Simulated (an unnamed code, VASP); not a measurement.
**Two plane-wave programs on Sn**

POSCAR

```
Sn
1.0
    0.0000000000      3.2840539893      3.2840539893
    3.2840539893      0.0000000000      3.2840539893
    3.2840539893      3.2840539893      0.0000000000
Sn
2
Direct
    0.5000000000      0.5000000000      0.5000000000
    0.7500000000      0.7500000000      0.7500000000
```

The input INCAR.step1:

```
SYSTEM = Sn
PREC = Accurate
ENCUT = 520
ISMEAR = 1
SIGMA = 0.1
LREAL = .FALSE.
LASPH = .TRUE.
NELM = 60
NBANDS = 21
GGA = PE
ALGO = Normal
EDIFF = 1E-4
LWAVE = .TRUE.
LCHARG = .FALSE.
```

INCAR.step2

```
SYSTEM = Sn
PREC = Accurate
ENCUT = 520
EDIFF = 1E-7
ISMEAR = 1
SIGMA = 0.1
LREAL = .FALSE.
LASPH = .TRUE.
NELM = 60
ALGO = Normal
ISIF = 2
LWAVE = .FALSE.
LCHARG = .FALSE.
METAGGA = R2SCAN
LMIXTAU = .TRUE.
NBANDS = 21
ISTART = 1
```

KPOINTS

```
Automatic mesh
0
G
  8 8 8
  0 0 0
```

Input for the unnamed code:

```yaml
crystal:
  lattice:
    - [0.0, 3.2840539893, 3.2840539893]
    - [3.2840539893, 0.0, 3.2840539893]
    - [3.2840539893, 3.2840539893, 0.0]
  atoms:
    - { symbol: Sn, position: [0.5, 0.5, 0.5] }
    - { symbol: Sn, position: [0.75, 0.75, 0.75] }
hamiltonian:
  xc: r2scan
  pseudopotentials:
    kind: paw
    paw:
      Sn: "pseudopotentials/Sn.paw"
basis:
  ecutwfc: 500
  fft_grid_basis: typed
kpoints:
  mp_grid: { grid: [8, 8, 8], shift: [0, 0, 0] }
magnetization:
  spin_polarized: false
scf:
  occupations: { method: cold, width: 0.1 }
  lower_state_search: "off"
output:
  stress: true
```

Alike in both runs: task single point; functional r2SCAN; k mesh 8 × 8 × 8; no spin polarisation.

```csv
,VASP,unnamed code
version,VASP 6.6.1,unnamed code
potentials or method,"VASP PAW PBE potentials, release 64 (Sn_d)","plane waves (500 eV) with PAW, scalar-relativistic"
plane-wave cutoff (eV),520,500
occupations,"methfessel-paxton of order 1, width 0.1 eV","cold, width 0.1 eV"
valence electrons in the cell,28,28
```

```csv
,VASP,unnamed code,unnamed code less VASP
pressure (GPa),-0.1,0.0,+0.03
```

VASP's potentials were made for PBE, not for r2SCAN.

How long it took:

|  | unnamed code | VASP |
| --- | --- | --- |
| wall time | 3.2 s | not given |
| run on | 2 threads | 1 core |
| processor | Arm Neoverse V1 | Intel Xeon Platinum 8259CL (Skylake/Cascade Lake) |
| launch command | `dft run input.yaml --threads 2 --pin off --max-ram 5120MiB --backend cpu --events-out ev --progress --plain --runs-dir out` | `mpirun -np 1 vasp_std > vasp.out` |

Each run was timed once on a host shared with other jobs, which can slow it. A run may also have computed things that aren't shown. The unnamed code was a development build.
